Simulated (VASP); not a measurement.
Wanted: the native input for a VASP 6.6.1 run.

- Task: single point
- Functional: PBEsol
- Potentials or basis: VASP PAW PBE potentials, release 64 (Ir)
- Cutoff: 500 eV
- k mesh: 18 × 18 × 18
- Occupations: fermi-dirac, width 0.05 eV
- Spin: no spin polarisation
- Dipole correction: no
- Further INCAR settings: ALGO = Normal; EDIFF = 1e-06; NBANDS = 10

The structure of Ir lies in POSCAR:

```
Ir
1.0
    0.0000000000      1.9151812137      1.9151812137
    1.9151812137      0.0000000000      1.9151812137
    1.9151812137      1.9151812137      0.0000000000
Ir
1
Direct
    0.0000000000      0.0000000000      0.0000000000
```

These files were run (other wordings do the same):

INCAR

```
ALGO     = Normal         # electronic algorithm
EDIFF    = 1E-6           # SCF threshold, eV
ENCUT    = 500            # plane-wave cutoff, eV
GGA      = PS             # functional
GGA_COMPAT= F            
ISIF     = 2              # what is computed and relaxed
ISMEAR   = -1             # smearing method
LASPH    = T              # aspherical terms in the spheres
LCHARG   = T              # write CHGCAR
LELF     = T              # ELF
LREAL    = F              # projectors in reciprocal space
LVHAR    = T            
LWAVE    = F              # write WAVECAR
NBANDS   = 10             # bands
NELM     = 120            # most SCF steps
PREC     = Accurate       # precision mode
SIGMA    = 0.05           # smearing width, eV
```

KPOINTS

```
k-points
0
Gamma
  18 18 18
```

Potentials or basis: VASP PAW PBE potentials, release 64 (Ir).

The run is started by

```console
$ cat potpaw_PBE.64/Ir/POTCAR > POTCAR
$ mpirun -np 1 vasp_std > vasp.out
```

It gave:

```json
{
  "Pressure": "1.0 GPa",
  "Band gap on the k mesh": "zero (an odd number of electrons rules out a gap without spin polarisation)"
}
```

Caveat: the PAW data sets were made with another functional, which shifts forces and pressure a little; spin-orbit coupling is left out, which moves the levels of the heavy elements.

Wall time 21 s on 1 thread of Intel(R) Xeon(R) Processor (Emerald Rapids), with other jobs on the host, peak memory 0.15 GiB.
